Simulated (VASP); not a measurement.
Write the native input for VASP 6.6.1 that does the following.

```
Task                   : relaxation of cell and atoms
Functional             : PBE
Potentials or basis    : VASP PAW PBE potentials, release 64 (Ti_sv, C)
Cutoff                 : 600 eV
k mesh                 : 11 × 11 × 6
Occupations            : fermi-dirac, width 0.08 eV
Spin                   : no spin polarisation
Target pressure        : 21 GPa
Dipole correction      : no
Further INCAR settings : ALGO = Normal; EDIFF = 1e-06; IBRION = 2; EDIFFG = -0.005; NSW = 60; ISIF = 3
```

The structure of TiC (NiAs type) lies in POSCAR:

```
TiC
1.0
    3.0429616971      0.0000000000      0.0000000000
   -1.5214808486      2.6352821324      0.0000000000
    0.0000000000      0.0000000000      4.7165906305
Ti C
2 2
Direct
    0.0000000000      0.0000000000      0.0000000000
    0.0000000000      0.0000000000      0.5000000000
    0.3333333333      0.6666666667      0.2500000000
    0.6666666667      0.3333333333      0.7500000000
```

The input as run:

INCAR

```
SYSTEM = TiC
PREC = Accurate
ENCUT = 600
EDIFF = 1E-6
ISMEAR = -1
SIGMA = 0.08
LREAL = .FALSE.
LASPH = .TRUE.
NELM = 60
ALGO = Normal
ISIF = 3
LWAVE = .FALSE.
LCHARG = .FALSE.
GGA = PE
IBRION = 2
NSW = 60
EDIFFG = -0.005
PSTRESS = 210.0
```

KPOINTS

```
regular mesh
0
G
  11 11 6
  0 0 0
```

Potentials or basis: VASP PAW PBE potentials, release 64 (Ti_sv, C).

The run is started by

```sh
$ cat potpaw_PBE.64/Ti_sv/POTCAR potpaw_PBE.64/C/POTCAR > POTCAR
$ mpirun -np 1 vasp_std > vasp.out
```

Results of the run:

| Item | Value |
| --- | --- |
| Relaxed volume | 9.96 Å³/atom |
| Relaxed cell | a = 2.955 Å, b = 2.955 Å, c = 5.270 Å, α = 90.00°, β = 90.00°, γ = 120.00° |
| Space group after relaxing (to 0.1 Å) | P6_3/mmc (No. 194) |
| Energy change on relaxing (the run minimises the enthalpy) | -339.8 meV/atom |
| Ionic steps | 15 |
| Pressure after relaxing | 21.0 GPa |
| Band gap on the k mesh | zero (bands 16 and 17 overlap by 1.43 eV) |

Caveat: the cell is relaxed towards a set pressure, so the run minimises the enthalpy, not the energy.

It took 15 min on 1 thread of Intel Xeon 8259CL, on a shared host, peak memory 0.17 GiB.
